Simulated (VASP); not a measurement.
Input of a VASP 6.6.1 run:

The input INCAR:

```
SYSTEM = Bi2Pd3Br
PREC     = Accurate       ! precision mode
ENCUT    = 500            ! plane-wave cutoff, eV
EDIFF    = 1E-6           ! SCF threshold, eV
ISMEAR   = 0              ! smearing method
SIGMA    = 0.2            ! smearing width, eV
LREAL    = .FALSE.        ! projectors in reciprocal space
LASPH    = .TRUE.         ! aspherical terms in the spheres
NELM     = 120            ! most SCF steps
ALGO     = Normal         ! electronic algorithm
ISIF     = 2              ! what is computed and relaxed
LWAVE    = .FALSE.        ! write WAVECAR
LCHARG   = .TRUE.         ! write CHGCAR
GGA      = PE             ! functional
LELF     = .TRUE.         ! ELF
LVHAR    = .TRUE.       
NBANDS   = 42             ! bands
GGA_COMPAT= .FALSE.
```

KPOINTS

```
regular mesh
0
G
  5 5 2
  0 0 0
```

POSCAR

```
Bi2Pd3Br
1.0
    3.9938838845      0.0000000000      0.0000000000
   -1.9969419423      3.4588049038      0.0000000000
    0.0000000000      0.0000000000      9.9817668405
Bi Pd Br
2 3 1
Direct
    0.3333333333      0.6666666667      0.6704595442
    0.6666666667      0.3333333333      0.3295404558
    0.0000000000      0.0000000000      0.5000000000
    0.3333333333      0.6666666667      0.1737512693
    0.6666666667      0.3333333333      0.8262487307
    0.0000000000      0.0000000000      0.0000000000
```

Potentials or basis: VASP PAW PBE potentials, release 64 (Bi_d, Pd, Br).

The run is started by

```bash
$ cat potpaw_PBE.64/Bi_d/POTCAR potpaw_PBE.64/Pd/POTCAR potpaw_PBE.64/Br/POTCAR > POTCAR
$ mpirun -np 1 vasp_std > vasp.out
```

Problem. Estimate the band gap on the k mesh.

Solution. Zero (an odd number of electrons rules out a gap without spin polarisation).

Problem. Estimate the pressure.

Solution. 0.1 GPa.

Problem. What does it give for the largest force?

Solution. 0.044 eV/Å.

Stress tensor (GPa, compression positive):
```
-0.26  0.00  0.00
 0.00 -0.26  0.00
 0.00  0.00  0.69
```

Caveat: the k points lie up to 0.36 Å⁻¹ apart, too coarse for converged energies and pressures of a metal; spin-orbit coupling is left out, which moves the levels of the heavy elements.

The PBE single point behind this (6 atoms in its input) took 88 s on one MPI rank of Intel Xeon (Emerald Rapids). The host was shared, so the time is rough.
